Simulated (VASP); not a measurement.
# Te2Mo in VASP: single point with PBE

Aim: the single point of Te2Mo with PBE.

Program: VASP 6.6.1. These are calculated values, not measurements. Logs are shortened: lines on timing, memory, paths and dates and some standing lists are left out, and cuts for length are marked.

### 1 The cell of the first run

The cell holds a slab with vacuum, 3 atoms: a = 3.561 Å, b = 3.561 Å, c = 31.534 Å, α = 90.00°, β = 90.00°, γ = 120.00°.

### 2 Single point, PBE

INCAR reads:

```
SYSTEM = Te2Mo
  ALGO = Normal
  DIPOL = 0.5 0.5 0.285
  EDIFF = 1E-7
  ENCUT = 520
  GGA = PE
  IDIPOL = 3
  ISIF = 2
  ISMEAR = 0
  LASPH = .True.
  LCHARG = .True.
  LDIPOL = .True.
  LELF = .True.
  LREAL = .False.
  LVACPOTAV = .True.
  LVHAR = .True.
  LWAVE = .False.
  NBANDS = 20
  NELM = 60
  PREC = Accurate
  SIGMA = 0.01
```

KPOINTS reads:

```
k-points
0
Gamma
  6 6 1
  0 0 0
```

POSCAR reads:

```
Te2Mo
1.0
    3.5613614769      0.0000000000      0.0000000000
   -1.7806807384      3.0842295110      0.0000000000
    0.0000000000      0.0000000000     31.5341825584
Mo Te
1 2
Direct
    0.3333333333      0.6666666667      0.2854045759
    0.6666666667      0.3333333333      0.3421377290
    0.6666666667      0.3333333333      0.2286714228
```

Potentials or basis: VASP PAW PBE potentials, release 64 (Mo_sv, Te).

Started as:

```bash
$ cat potpaw_PBE.64/Mo_sv/POTCAR potpaw_PBE.64/Te/POTCAR > POTCAR
$ mpirun -np 1 vasp_std > vasp.out
```

OUTCAR:

```text
SYSTEM = Te2Mo
   EDIFF = 1E-7
   ENCUT = 520
   GGA = PE
   ISIF = 2
   ISMEAR = 0
   LASPH = .True.
   LREAL = .False.
   NELM = 60
   PREC = Accurate

 ion  position               nearest neighbor table
   1  0.333  0.667  0.285-   2 2.73   3 2.73   2 2.73   3 2.73   2 2.73   3 2.73
   2  0.667  0.333  0.342-   1 2.73   1 2.73   1 2.73   3 3.58
   3  0.667  0.333  0.229-   1 2.73   1 2.73   1 2.73   2 3.58

  LATTYP: Found a hexagonal cell.
 ALAT       =     3.5613614769
 C/A-ratio  =     8.8545301461

  Lattice vectors:

 A1 = (   3.5613614769,   0.0000000000,   0.0000000000)
 A2 = (  -1.7806807384,   3.0842295110,   0.0000000000)
 A3 = (   0.0000000000,   0.0000000000,  31.5341825584)

Analysis of symmetry for initial positions (statically):
=====================================================================
 Subroutine PRICEL returns:
 Original cell was already a primitive cell.

 Routine SETGRP: Setting up the symmetry group for a
 hexagonal supercell.

 Subroutine GETGRP returns: Found 12 space group operations
 (whereof  6 operations were pure point group operations)
 out of a pool of 24 trial point group operations.

The static configuration has the point symmetry C_3v.
 The point group associated with its full space group is D_3h.

Analysis of symmetry for dynamics (positions and initial velocities):
=====================================================================
 Subroutine PRICEL returns:
 Original cell was already a primitive cell.

 Routine SETGRP: Setting up the symmetry group for a
 hexagonal supercell.

 Subroutine GETGRP returns: Found 12 space group operations
 (whereof  6 operations were pure point group operations)
 out of a pool of 24 trial point group operations.

The dynamic configuration has the point symmetry C_3v.
 The point group associated with its full space group is D_3h.

 Subroutine INISYM returns: Found 12 space group operations
 (whereof  6 operations are pure point group operations),
 and found     1 'primitive' translations

----------------------------------------------------------------------------------------

                                     Primitive cell

  volume of cell :     346.3732

  direct lattice vectors                    reciprocal lattice vectors
     3.561361477  0.000000000  0.000000000     0.280791491  0.162115043  0.000000000
    -1.780680738  3.084229511  0.000000000     0.000000000  0.324230086  0.000000000
     0.000000000  0.000000000 31.534182558     0.000000000  0.000000000  0.031711620

  length of vectors
     3.561361477  3.561361477 31.534182558     0.324230086  0.324230086  0.031711620

  position of ions in fractional coordinates (direct lattice)
     0.333333333  0.666666667  0.285404576
     0.666666667  0.333333333  0.342137729
     0.666666667  0.333333333  0.228671423

  ion indices of the primitive-cell ions
   primitive index   ion index
                 1           1
                 2           2
                 3           3

----------------------------------------------------------------------------------------

 KPOINTS: k-points

Automatic generation of k-mesh.
 Grid dimensions read from file:
 generate k-points for:    6    6    1

 Generating k-lattice:

  Cartesian coordinates                     Fractional coordinates (reciprocal lattice)
     0.046798582  0.027019174  0.000000000     0.166666667  0.000000000  0.000000000
     0.000000000  0.054038348  0.000000000     0.000000000  0.166666667  0.000000000
     0.000000000  0.000000000  0.031711620     0.000000000  0.000000000  1.000000000

  Length of vectors
     0.054038348  0.054038348  0.031711620

  Shift w.r.t. Gamma in fractional coordinates (k-lattice)
     0.000000000  0.000000000  0.000000000

 Subroutine IBZKPT returns following result:
 ===========================================

 Found      7 irreducible k-points:

 Following reciprocal coordinates:
            Coordinates               Weight
  0.000000  0.000000  0.000000      1.000000
  0.166667  0.000000  0.000000      6.000000
  0.333333  0.000000  0.000000      6.000000
  0.500000  0.000000  0.000000      3.000000
  0.166667  0.166667  0.000000      6.000000
  0.333333  0.166667  0.000000     12.000000
  0.333333  0.333333  0.000000      2.000000
   k-points           NKPTS =      7   k-points in BZ     NKDIM =      7   number of bands    NBANDS=     20
   number of dos      NEDOS =    301   number of ions     NIONS =      3
   total plane-waves  NPLWV = 188160
   dimension x,y,z NGX =    28 NGY =   28 NGZ =  240
   dimension x,y,z NGXF=    56 NGYF=   56 NGZF=  480
   ions per type =               1   2
   NGX,Y,Z   is equivalent  to a cutoff of  13.07, 13.07, 12.65 a.u.
   NGXF,Y,Z  is equivalent  to a cutoff of  26.14, 26.14, 25.31 a.u.
 SYSTEM =  Te2Mo
   PREC   = accura    normal or accurate (medium, high low for compatibility)
   ISTART =      0    job   : 0-new  1-cont  2-samecut
   ICHARG =      2    charge: 1-file 2-atom 10-const
   ISPIN  =      1    spin polarized calculation?
   LNONCOLLINEAR =      F non collinear calculations
   LSORBIT =      F    spin-orbit coupling
   LASPH  =      T    aspherical Exc in radial PAW
   ENCUT  =  520.0 eV  38.22 Ry    6.18 a.u.   6.62  6.62 58.63*2*pi/ulx,y,z
   NELM   =     60;   NELMIN=  2; NELMDL= -5     # of ELM steps
   EDIFF  = 0.1E-06   stopping-criterion for ELM
   LREAL  =      F    real-space projection
   EDIFFG = 0.1E-05   stopping-criterion for IOM
   NSW    =      0    number of steps for IOM
   IBRION =     -1    ionic relax: 0-MD 1-quasi-New 2-CG
   NFREE  =      0    steps in history (QN), initial steepest desc. (CG)
   ISIF   =      2    stress and relaxation
   ISYM   =      2    0-nonsym 1-usesym 2-fastsym
   POTIM  = 0.5000    time-step for ionic-motion
   TEBEG  =    0.0;   TEEND  =   0.0 temperature during run
   PSTRESS=    0.0 pullay stress
   NELECT =      26.0000    total number of electrons
   NUPDOWN=      -1.0000    fix difference up-down
   EMIN   =  10.00;   EMAX   =-10.00  energy-range for DOS
   EFERMI =   0.00;   METHOD = LEGACY
   ISMEAR =     0;   SIGMA  =   0.01  broadening in eV -4-tet -1-fermi 0-gaus
   EFERMI_NEDOS =   21; number of points for ismear=-14 and -15
   IALGO  =     38    algorithm
   IMIX   =      4    mixing-type and parameters
     AMIX     =   0.40;   BMIX     =  1.00
     AMIX_MAG =   1.60;   BMIX_MAG =  1.00
  volume/ion in A,a.u.               =     115.46       779.15
  Fermi-wavevector in a.u.,A,eV,Ry     =   0.690586  1.305019  6.488743  0.476909
  Thomas-Fermi vector in A             =   1.771996
   LORBIT       =      0    0 simple, 1 ext, 2 COOP (PROOUT), +10 PAW based schemes
   GGA     = PE    functional components
   LHFCALC =     F    Hartree Fock is set to
   AEXX    =    0.0000 exact exchange contribution
   IVDW    =     0    specifies the selected vdW correction
   LEPSILON=     F    determine dielectric tensor
   LRPA    =     F    only Hartree local field effects (RPA)
 non-spin polarized calculation
 Gauss-broadening in eV      SIGMA  =   0.01
  energy-cutoff  :      520.00
  volume of cell :      346.37
 maximum number of plane-waves:      9441
 NGX is ok and might be reduce to    28
   NGX = 13   NGY = 13   NGZ =117

 dipolmoment           0.000000      0.000000     -0.000011 electrons x Angstroem

 number of electron      26.0000001 magnetization

 dipolmoment           0.000000      0.000000      0.000001 electrons x Angstroem

 Free energy of the ion-electron system (eV)
  ---------------------------------------------------
  ext. energy  EPLUGINS =         0.00000000
  ---------------------------------------------------
  free energy    TOTEN  =       -18.01816695 eV

  energy without entropy =      -18.01816695  energy(sigma->0) =      -18.01816695

 E-fermi :  -2.0267     XC(G=0):  -2.6444

 val. band max:       -2.1344724224   @ k =   0.3333   0.3333   0.0000
 cond. band min:      -1.0911833347   @ k =   0.3333   0.3333   0.0000
 fundamental gap:      1.0432890877
 Fermi energy:        -2.0266599792

 k-point     1 :       0.0000    0.0000    0.0000
  band No.  band energies     occupation
      1     -62.8017      2.00000
      2     -36.9479      2.00000
      3     -36.8521      2.00000
      4     -36.8521      2.00000
      5     -14.6676      2.00000
      6     -13.6826      2.00000
[... 12 lines left out ...]
     19       2.3854      0.00000
     20       2.8520      0.00000

 k-point     2 :       0.1667    0.0000    0.0000
  band No.  band energies     occupation
      1     -62.7996      2.00000
      2     -36.9416      2.00000
      3     -36.8808      2.00000
      4     -36.8588      2.00000
      5     -14.3045      2.00000
      6     -13.4350      2.00000
[... 12 lines left out ...]
     19       2.8323      0.00000
     20       3.2944      0.00000

 k-point     3 :       0.3333    0.0000    0.0000
  band No.  band energies     occupation
      1     -62.7955      2.00000
      2     -36.9378      2.00000
      3     -36.9288      2.00000
      4     -36.8721      2.00000
      5     -13.3938      2.00000
      6     -12.8259      2.00000
[... 12 lines left out ...]
     19       3.7317      0.00000
     20       3.9060      0.00000

 k-point     4 :       0.5000    0.0000    0.0000
  band No.  band energies     occupation
      1     -62.7934      2.00000
      2     -36.9660      2.00000
      3     -36.9225      2.00000
      4     -36.8788      2.00000
      5     -12.7598      2.00000
      6     -12.4258      2.00000
[... 12 lines left out ...]
     19       3.8401      0.00000
     20       4.4448      0.00000

 k-point     5 :       0.1667    0.1667    0.0000
  band No.  band energies     occupation
      1     -62.7965      2.00000
      2     -36.9320      2.00000
      3     -36.9183      2.00000
      4     -36.8741      2.00000
      5     -13.6590      2.00000
      6     -12.9985      2.00000
[... 12 lines left out ...]
     19       3.6737      0.00000
     20       4.1657      0.00000

 k-point     6 :       0.3333    0.1667    0.0000
  band No.  band energies     occupation
      1     -62.7934      2.00000
      2     -36.9518      2.00000
      3     -36.9225      2.00000
      4     -36.8931      2.00000
      5     -12.8014      2.00000
      6     -12.4356      2.00000
[... 12 lines left out ...]
     19       4.6770      0.00000
     20       4.6974      0.00000

 k-point     7 :       0.3333    0.3333    0.0000
  band No.  band energies     occupation
      1     -62.7924      2.00000
      2     -36.9391      2.00000
      3     -36.9234      2.00000
      4     -36.9193      2.00000
      5     -12.4710      2.00000
      6     -12.2104      2.00000
[... 12 lines left out ...]
     19       3.0699      0.00000
     20       5.2364      0.00000

------------------------ aborting loop because EDIFF is reached ----------------------------------------

 vacuum level on the upper side and lower side of the slab       (xc-potential included)        -0.114        -0.112

  FORCE on cell =-STRESS in cart. coord.  units (eV):
  Direction    XX          YY          ZZ          XY          YZ          ZX
  --------------------------------------------------------------------------------------
  -------------------------------------------------------------------------------------
  Total        0.1583275      0.1583275      0.8620253      0.0000000      0.0000000      0.0000000
  in kB        0.7323568      0.7323568      3.9873678      0.0000000      0.0000000      0.0000000
  external PRESSURE =       1.8173605 kB  Pullay stress =       0.0000000 kB

 VOLUME and BASIS-vectors are now :
 -----------------------------------------------------------------------------
  energy-cutoff  :      520.00
  volume of cell :      346.37
      direct lattice vectors                 reciprocal lattice vectors
     3.561361477  0.000000000  0.000000000     0.280791491  0.162115043  0.000000000
    -1.780680738  3.084229511  0.000000000     0.000000000  0.324230086  0.000000000
     0.000000000  0.000000000 31.534182558     0.000000000  0.000000000  0.031711620

 POSITION                                       TOTAL-FORCE (eV/Angst)
 -----------------------------------------------------------------------------------
     -0.00000      2.05615      9.00000        -0.000000      0.000000     -0.000000
      1.78068      1.02808     10.78903         0.000000     -0.000000      0.244152
      1.78068      1.02808      7.21097         0.000000     -0.000000     -0.244152
 -----------------------------------------------------------------------------------
    total drift:                                0.000000     -0.000000      0.000015

  FREE ENERGIE OF THE ION-ELECTRON SYSTEM (eV)
  ---------------------------------------------------
  free  energy   TOTEN  =       -18.0181669462 eV

  energy  without entropy=      -18.0181669462  energy(sigma->0) =      -18.01816695

 vacuum level on the upper side and lower side of the slab         2.790         2.790
```

It took 3.1 min on 1 thread of Intel Xeon 8259CL, shared host; peak memory 0.46 GiB.

Results:

| Property | Result |
| --- | --- |
| Free energy | -18.0182 eV |
| Largest force | 0.244 eV/Å |
| Band gap on the k mesh | 1.04 eV, direct |
| Ionisation potential of the upper face | 4.92 eV |

Forces in eV/Å, atoms in the order of the input:
```
Mo   0.000  0.000  0.000
Te   0.000  0.000  0.244
Te   0.000  0.000 -0.244
```

Caveat: spin-orbit coupling is left out, which moves the levels of the heavy elements.
